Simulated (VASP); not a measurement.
A run of VASP 6.6.1 is set up as follows.

Contents of POSCAR:

```
Ru
1.0
    0.0000000000      1.8806279674      1.8806279674
    1.8806279674      0.0000000000      1.8806279674
    1.8806279674      1.8806279674      0.0000000000
Ru
1
Direct
    0.0000000000      0.0000000000      0.0000000000
```

File INCAR.step1:

```
ALGO     = Normal         # electronic algorithm
EDIFF    = 1E-5           # SCF threshold, eV
ENCUT    = 520            # plane-wave cutoff, eV
GGA      = PE             # functional
ISIF     = 2              # what is computed and relaxed
ISMEAR   = 0              # smearing method
KPAR     = 2            
LASPH    = True           # aspherical terms in the spheres
LCHARG   = False          # write CHGCAR
LREAL    = False          # projectors in reciprocal space
LWAVE    = True           # write WAVECAR
NBANDS   = 13             # bands
NELM     = 100            # most SCF steps
PREC     = Accurate       # precision mode
SIGMA    = 0.05           # smearing width, eV
```

The input INCAR.step2:

```
ALGO     = Normal         # electronic algorithm
EDIFF    = 1E-7           # SCF threshold, eV
ENCUT    = 520            # plane-wave cutoff, eV
GGA      = PE             # functional
HFSCREEN = 0.2079         # screening, 1/A
ISIF     = 2              # what is computed and relaxed
ISMEAR   = 0              # smearing method
ISTART   = 1            
KPAR     = 2            
LASPH    = True           # aspherical terms in the spheres
LCHARG   = False          # write CHGCAR
LHFCALC  = True           # exact exchange
LREAL    = False          # projectors in reciprocal space
LWAVE    = False          # write WAVECAR
NBANDS   = 13             # bands
NELM     = 100            # most SCF steps
PREC     = Accurate       # precision mode
PRECFOCK = Normal       
SIGMA    = 0.05           # smearing width, eV
```

Contents of KPOINTS:

```
k-points
0
Gamma
  10 10 10
```

Potentials or basis: VASP PAW PBE potentials, release 64 (Ru_pv).

Command:

```sh
$ cat potpaw_PBE.64/Ru_pv/POTCAR > POTCAR
$ cp INCAR.step1 INCAR
$ mpirun -np 2 vasp_std > vasp.out
$ cp INCAR.step2 INCAR
$ mpirun -np 2 vasp_std > vasp.out
```

Q: Predict the pressure.

A: 0.6 GPa.

Q: What does it give for the band gap on the k mesh?

A: Zero (bands 7 and 8 overlap by 4.46 eV).

Caveat: the PAW data sets were made with another functional, which shifts forces and pressure a little.

The HSE06 single point behind this took 54 min of wall time on 2 MPI ranks of Intel Xeon Platinum 8488C (Sapphire Rapids). The host was shared, so the time is rough.
